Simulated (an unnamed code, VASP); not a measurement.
# Two plane-wave programs on HfN

```
Hf N
1.0
     0.00000    2.45482    2.45482
     2.45482    0.00000    2.45482
     2.45482    2.45482    0.00000
Hf N
1 1
Cartesian
  0.0000 0.0000 0.0000
  3.6389 3.7255 3.7255
```

Change from the starting cell: all N atoms moved -0.075 Å, as atom 2 towards its neighbour atom 1 (Hf) at 2.126 Å.

Alike in both runs: task single point; functional LDA; k mesh 16 × 16 × 16; occupations gaussian, width 0.15 eV; no spin polarisation.

|  | VASP | unnamed code |
| --- | --- | --- |
| version | VASP 6.6.1 | unnamed code |
| potentials or method | VASP PAW LDA potentials, release 64 (Hf_pv, N) | scalar-relativistic, plane waves, PAW |
| plane-wave cutoff (eV) | 520 | 420 |
| valence electrons in the cell | 15 | 31 |

```tsv
	VASP	unnamed code	unnamed code less VASP
gap on the k mesh at the Fermi level (eV)	none	none	-
pressure (GPa)	-9.4	-9.1	+0.33
traceless stress, the component that is largest in VASP (GPa)	1.84	1.83	-0.004
rms of the force components (eV/Å)	0.435	0.434	-0.0014
```

LDA's correlation is that of Perdew and Zunger in VASP and of Perdew and Wang (1992) in the unnamed code. Atom by atom the forces differ by 0.001 eV/Å (rms over components). A gap of «none» marks a metal or a gap that the smearing closes. VASP's potentials hold 15 valence electrons a cell and the unnamed code's 31, so a difference there can come from the potentials and not from the codes.

Neither program's run includes spin-orbit coupling.

Cost of the runs:

|  | VASP | unnamed code |
| --- | --- | --- |
| wall time | not given | 26 s |
| run on | 1 core | 1 thread |
| processor | Intel Xeon Platinum 8259CL (Skylake/Cascade Lake) | Intel Xeon at 2.7 GHz |
| launch command | `mpirun -np 1 vasp_std > vasp.out` | `dft run input.yaml --threads 1 --pin off --max-ram 2560MiB --backend cpu --events-out ev --progress --plain --runs-dir out` |

Each run was timed once on a shared host, so it is rough. A run may also have computed things that aren't shown. The unnamed code was a development build.
